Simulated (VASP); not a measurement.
# Cu (I4/mmm) in VASP: notebook

The runs below take Cu through single point, with LDA.

Program: VASP 6.6.1. These are calculated values, not measurements. Logs are shortened: lines on timing, memory, paths and dates and some standing lists are left out, and cuts for length are marked.

**1. The cell of the first run**

Symmetry: I4/mmm, No. 139, tetragonal system. The conventional cell has a = 2.694 Å, b = 2.694 Å, c = 2.771 Å, α = 90.00°, β = 90.00°, γ = 90.00°. Cu (site symmetry 4/mmm) has 14 Cu at 2.36 to 2.77 Å within 3.1 Å.

**2. Single point, LDA (10.05 Å³/atom)**

INCAR

```
ALGO = Normal ; EDIFF = 1E-6
ENCUT = 520 ; GGA = CA
ISIF = 2 ; ISMEAR = 0
LASPH = T ; LCHARG = F
LREAL = F ; LWAVE = F
NBANDS = 12 ; NELM = 100
PREC = Accurate ; SIGMA = 0.15
```

KPOINTS

```
k-points
0
Gamma
  24 24 24
```

POSCAR

```
Cu
1.0
   -1.3470155084      1.3470155084      1.3854054504
    1.3470155084     -1.3470155084      1.3854054504
    1.3470155084      1.3470155084     -1.3854054504
Cu
1
Direct
    0.0000000000      0.0000000000      0.0000000000
```

Potentials or basis: VASP PAW LDA potentials, release 64 (Cu).

On the command line:

```console
> cat potpaw_LDA.64/Cu/POTCAR > POTCAR
> mpirun -np 1 vasp_std > vasp.out
```

OUTCAR:

```text
EDIFF = 1E-6
   ENCUT = 520
   GGA = CA
   ISIF = 2
   ISMEAR = 0
   LASPH = T
   LREAL = F
   NELM = 100
   PREC = Accurate

 ion  position               nearest neighbor table
   1  0.000  0.000  0.000-

  LATTYP: Found a body centered tetragonal cell.
 ALAT       =     2.6940310168
 C/A-ratio  =     1.0285000000

  Lattice vectors:

 A1 = (  -1.3470155084,   1.3470155084,   1.3854054504)
 A2 = (   1.3470155084,  -1.3470155084,   1.3854054504)
 A3 = (   1.3470155084,   1.3470155084,  -1.3854054504)

Analysis of symmetry for initial positions (statically):
=====================================================================
 Subroutine PRICEL returns:
 Original cell was already a primitive cell.

 Routine SETGRP: Setting up the symmetry group for a
 body centered tetragonal supercell.

 Subroutine GETGRP returns: Found 16 space group operations
 (whereof 16 operations were pure point group operations)
 out of a pool of 16 trial point group operations.

The static configuration has the point symmetry D_4h.

Analysis of symmetry for dynamics (positions and initial velocities):
=====================================================================
 Subroutine PRICEL returns:
 Original cell was already a primitive cell.

 Routine SETGRP: Setting up the symmetry group for a
 body centered tetragonal supercell.

 Subroutine GETGRP returns: Found 16 space group operations
 (whereof 16 operations were pure point group operations)
 out of a pool of 16 trial point group operations.

The dynamic configuration has the point symmetry D_4h.

 Subroutine INISYM returns: Found 16 space group operations
 (whereof 16 operations are pure point group operations),
 and found     1 'primitive' translations

----------------------------------------------------------------------------------------

                                     Primitive cell

  volume of cell :      10.0550

  direct lattice vectors                    reciprocal lattice vectors
    -1.347015508  1.347015508  1.385405450     0.000000000  0.371190975  0.360905178
     1.347015508 -1.347015508  1.385405450     0.371190975  0.000000000  0.360905178
     1.347015508  1.347015508 -1.385405450     0.371190975  0.371190975  0.000000000

  length of vectors
     2.355472314  2.355472314  2.355472314     0.517721245  0.517721245  0.524943311

  position of ions in fractional coordinates (direct lattice)
     0.000000000  0.000000000  0.000000000

  ion indices of the primitive-cell ions
   primitive index   ion index
                 1           1

----------------------------------------------------------------------------------------

 KPOINTS: k-points

Automatic generation of k-mesh.
 Grid dimensions read from file:
 generate k-points for:   24   24   24

 Generating k-lattice:

  Cartesian coordinates                     Fractional coordinates (reciprocal lattice)
     0.000000000  0.015466291  0.015037716     0.041666667  0.000000000  0.000000000
     0.015466291  0.000000000  0.015037716     0.000000000  0.041666667  0.000000000
     0.015466291  0.015466291  0.000000000     0.000000000  0.000000000  0.041666667

  Length of vectors
     0.021571719  0.021571719  0.021872638

  Shift w.r.t. Gamma in fractional coordinates (k-lattice)
     0.000000000  0.000000000  0.000000000

 Subroutine IBZKPT returns following result:
 ===========================================

 Found   1063 irreducible k-points:

 Following reciprocal coordinates:
            Coordinates               Weight
  0.000000  0.000000  0.000000      1.000000
  0.041667 -0.000000  0.000000      8.000000
  0.083333 -0.000000  0.000000      8.000000
  0.125000 -0.000000  0.000000      8.000000
  0.166667 -0.000000  0.000000      8.000000
  0.208333  0.000000  0.000000      8.000000
[... 16 lines left out ...]
  0.416667  0.041667  0.000000     16.000000
  0.458333  0.041667  0.000000     16.000000
 [... further k-points ...]
   k-points           NKPTS =   1063   k-points in BZ     NKDIM =   1063   number of bands    NBANDS=     12
   number of dos      NEDOS =    301   number of ions     NIONS =      1
   total plane-waves  NPLWV =   5832
   dimension x,y,z NGX =    18 NGY =   18 NGZ =   18
   dimension x,y,z NGXF=    36 NGYF=   36 NGZF=   36
   ions per type =               1
   NGX,Y,Z   is equivalent  to a cutoff of  12.70, 12.70, 12.70 a.u.
   NGXF,Y,Z  is equivalent  to a cutoff of  25.41, 25.41, 25.41 a.u.
 SYSTEM =  unknown system
   PREC   = accura    normal or accurate (medium, high low for compatibility)
   ISTART =      0    job   : 0-new  1-cont  2-samecut
   ICHARG =      2    charge: 1-file 2-atom 10-const
   ISPIN  =      1    spin polarized calculation?
   LNONCOLLINEAR =      F non collinear calculations
   LSORBIT =      F    spin-orbit coupling
   LASPH  =      T    aspherical Exc in radial PAW
   ENCUT  =  520.0 eV  38.22 Ry    6.18 a.u.   4.38  4.38  4.38*2*pi/ulx,y,z
   NELM   =    100;   NELMIN=  2; NELMDL= -5     # of ELM steps
   EDIFF  = 0.1E-05   stopping-criterion for ELM
   LREAL  =      F    real-space projection
   EDIFFG = 0.1E-04   stopping-criterion for IOM
   NSW    =      0    number of steps for IOM
   IBRION =     -1    ionic relax: 0-MD 1-quasi-New 2-CG
   NFREE  =      0    steps in history (QN), initial steepest desc. (CG)
   ISIF   =      2    stress and relaxation
   ISYM   =      2    0-nonsym 1-usesym 2-fastsym
   POTIM  = 0.5000    time-step for ionic-motion
   TEBEG  =    0.0;   TEEND  =   0.0 temperature during run
   PSTRESS=    0.0 pullay stress
   NELECT =      11.0000    total number of electrons
   NUPDOWN=      -1.0000    fix difference up-down
   EMIN   =  10.00;   EMAX   =-10.00  energy-range for DOS
   EFERMI =   0.00;   METHOD = LEGACY
   ISMEAR =     0;   SIGMA  =   0.15  broadening in eV -4-tet -1-fermi 0-gaus
   EFERMI_NEDOS =   21; number of points for ismear=-14 and -15
   IALGO  =     38    algorithm
   IMIX   =      4    mixing-type and parameters
     AMIX     =   0.40;   BMIX     =  1.00
     AMIX_MAG =   1.60;   BMIX_MAG =  1.00
  volume/ion in A,a.u.               =      10.05        67.85
  Fermi-wavevector in a.u.,A,eV,Ry     =   1.686857  3.187698 38.715213  2.845488
  Thomas-Fermi vector in A             =   2.769447
   LORBIT       =      0    0 simple, 1 ext, 2 COOP (PROOUT), +10 PAW based schemes
   GGA     = CA    functional components
   LHFCALC =     F    Hartree Fock is set to
   AEXX    =    0.0000 exact exchange contribution
   IVDW    =     0    specifies the selected vdW correction
   LEPSILON=     F    determine dielectric tensor
   LRPA    =     F    only Hartree local field effects (RPA)
 non-spin polarized calculation
 Gauss-broadening in eV      SIGMA  =   0.15
  energy-cutoff  :      520.00
  volume of cell :       10.05
 maximum number of plane-waves:       281
 NGX is ok and might be reduce to    18

 number of electron      10.9999989 magnetization

 Free energy of the ion-electron system (eV)
  ---------------------------------------------------
  ext. energy  EPLUGINS =         0.00000000
  ---------------------------------------------------
  free energy    TOTEN  =        -4.61602180 eV

  energy without entropy =       -4.61239967  energy(sigma->0) =       -4.61421074

 E-fermi :   9.5756     XC(G=0): -14.0728

 val. band max:        9.5749389393   @ k =  -0.3750   0.4583   0.0833
 cond. band min:       9.5756953686   @ k =   0.5000   0.1250   0.0000
 fundamental gap:      0.0007564293
 Fermi energy:         9.5755977896

 k-point     1 :       0.0000    0.0000    0.0000
  band No.  band energies     occupation
      1      -1.0986      2.00000
      2       5.7801      2.00000
      3       5.7801      2.00000
      4       5.9150      2.00000
      5       7.0515      2.00000
      6       7.1935      2.00000
      7      35.7707      0.00000
      8      36.4088      0.00000
      9      36.4088      0.00000
     10      40.8699      0.00000
     11      41.2138      0.00000
     12      41.4356      0.00000

 k-point     2 :       0.0417   -0.0000    0.0000
  band No.  band energies     occupation
      1      -1.0239      2.00000
      2       5.7798      2.00000
      3       5.7854      2.00000
      4       5.9262      2.00000
      5       7.0397      2.00000
      6       7.1889      2.00000
      7      35.2373      0.00000
      8      36.0685      0.00000
      9      36.2689      0.00000
     10      39.9772      0.00000
     11      40.3817      0.00000
     12      40.6328      0.00000

 k-point     3 :       0.0833   -0.0000    0.0000
  band No.  band energies     occupation
      1      -0.8015      2.00000
      2       5.7670      2.00000
      3       5.7771      2.00000
      4       5.9944      2.00000
      5       7.0048      2.00000
      6       7.1801      2.00000
      7      33.5337      0.00000
      8      35.5423      0.00000
      9      35.9126      0.00000
     10      39.0383      0.00000
     11      39.1011      0.00000
     12      39.5486      0.00000

 k-point     4 :       0.1250   -0.0000    0.0000
  band No.  band energies     occupation
      1      -0.4368      2.00000
      2       5.7053      2.00000
      3       5.7665      2.00000
      4       6.1384      2.00000
      5       6.9543      2.00000
      6       7.1743      2.00000
      7      31.3448      0.00000
      8      34.7142      0.00000
      9      35.4522      0.00000
     10      37.5022      0.00000
     11      38.4820      0.00000
     12      39.3255      0.00000

 k-point     5 :       0.1667   -0.0000    0.0000
  band No.  band energies     occupation
      1       0.0597      2.00000
      2       5.6155      2.00000
      3       5.7436      2.00000
      4       6.3415      2.00000
      5       6.9062      2.00000
      6       7.1740      2.00000
      7      29.0193      0.00000
      8      33.6913      0.00000
      9      34.9531      0.00000
     10      36.0713      0.00000
     11      37.9592      0.00000
     12      39.6717      0.00000
[... 228 lines left out ...]
      1       2.9613      2.00000
      2       5.1361      2.00000
      3       6.1691      2.00000
      4       6.9657      2.00000
      5       7.2453      2.00000
      6       7.6661      2.00000
      7      19.1636      0.00000
      8      29.0423      0.00000
      9      30.4549      0.00000
     10      34.1954      0.00000
     11      37.5619      0.00000
     12      44.1118      0.00000

 k-point    22 :       0.3750    0.0417    0.0000
  band No.  band energies     occupation
      1       3.2802      2.00000
      2       5.0582      2.00000
      3       6.6849      2.00000
      4       7.0093      2.00000
      5       7.3307      2.00000
      6       7.9761      2.00000
      7      17.3342      0.00000
      8      28.5685      0.00000
      9      29.8115      0.00000
     10      33.9901      0.00000
     11      37.4911      0.00000
     12      45.0408      0.00000

 k-point    23 :       0.4167    0.0417    0.0000
  band No.  band energies     occupation
      1       3.4270      2.00000
      2       5.0034      2.00000
      3       6.9858      2.00000
      4       7.0837      2.00000
      5       7.5720      2.00000
      6       8.3723      2.00000
      7      15.8149      0.00000
      8      28.2490      0.00000
      9      29.3670      0.00000
     10      33.8519      0.00000
     11      37.4562      0.00000
     12      45.2333      0.00000

 k-point    24 :       0.4583    0.0417    0.0000
  band No.  band energies     occupation
      1       3.4791      2.00000
      2       4.9749      2.00000
      3       7.0052      2.00000
      4       7.1641      2.00000
      5       7.7722      2.00000
      6       8.7959      2.00000
      7      14.8622      0.00000
      8      28.0954      0.00000
      9      29.1375      0.00000
     10      33.7787      0.00000
     11      37.4362      0.00000
     12      45.1334      0.00000

 [... further k-points ...]

------------------------ aborting loop because EDIFF is reached ----------------------------------------

  FORCE on cell =-STRESS in cart. coord.  units (eV):
  Direction    XX          YY          ZZ          XY          YZ          ZX
  --------------------------------------------------------------------------------------
  -------------------------------------------------------------------------------------
  Total        1.2448881      1.2448881      1.2674057      0.0000000     -0.0000000      0.0000000
  in kB      198.3621520    198.3621520    201.9501465      0.0000000     -0.0000000      0.0000000
  external PRESSURE =     199.5581502 kB  Pullay stress =       0.0000000 kB

 VOLUME and BASIS-vectors are now :
 -----------------------------------------------------------------------------
  energy-cutoff  :      520.00
  volume of cell :       10.05
      direct lattice vectors                 reciprocal lattice vectors
    -1.347015508  1.347015508  1.385405450     0.000000000  0.371190975  0.360905178
     1.347015508 -1.347015508  1.385405450     0.371190975  0.000000000  0.360905178
     1.347015508  1.347015508 -1.385405450     0.371190975  0.371190975  0.000000000

 POSITION                                       TOTAL-FORCE (eV/Angst)
 -----------------------------------------------------------------------------------
      0.00000      0.00000      0.00000        -0.000000     -0.000000      0.000000
 -----------------------------------------------------------------------------------
    total drift:                                0.000000     -0.000000      0.000000

  FREE ENERGIE OF THE ION-ELECTRON SYSTEM (eV)
  ---------------------------------------------------
  free  energy   TOTEN  =        -4.6160217999 eV

  energy  without entropy=       -4.6123996702  energy(sigma->0) =       -4.61421074
```

Run time: 72 s. Hardware: 1 thread of AMD EPYC 7R13 (Zen 3), shared host; peak memory 0.19 GiB.

What came out:

| Property | Result |
| --- | --- |
| Free energy | -4.6160 eV |
| Pressure | 20.0 GPa |
| Band gap on the k mesh | zero (an odd number of electrons rules out a gap without spin polarisation) |

Levels at points of the mesh, in eV from the Fermi level:
| k point | band 2 | band 3 | band 4 | band 5 | band 6 | band 7 | band 8 | band 9 | band 10 | band 11 |
| --- | --- | --- | --- | --- | --- | --- | --- | --- | --- | --- |
| (0.00, 0.00, 0.00) | -3.80 | -3.80 | -3.66 | -2.52 | -2.38 | 26.20 | 26.83 | 26.83 | 31.29 | 31.64 |
| (0.50, 0.00, 0.00) | -4.61 | -2.57 | -2.30 | -1.52 | -1.11 | 5.13 | 19.06 | 19.80 | 23.68 | 27.39 |
| (0.50, 0.50, 0.00) | -4.78 | -2.40 | -2.26 | -1.50 | -0.87 | 5.46 | 18.32 | 18.88 | 22.96 | 26.75 |
| (0.50, 0.50, 0.50) | -5.70 | -1.75 | -1.72 | -1.72 | 8.09 | 9.25 | 9.25 | 14.59 | 15.28 | 18.94 |

Caveat: the cell stands under pressure.

[end of part 1 of 2]
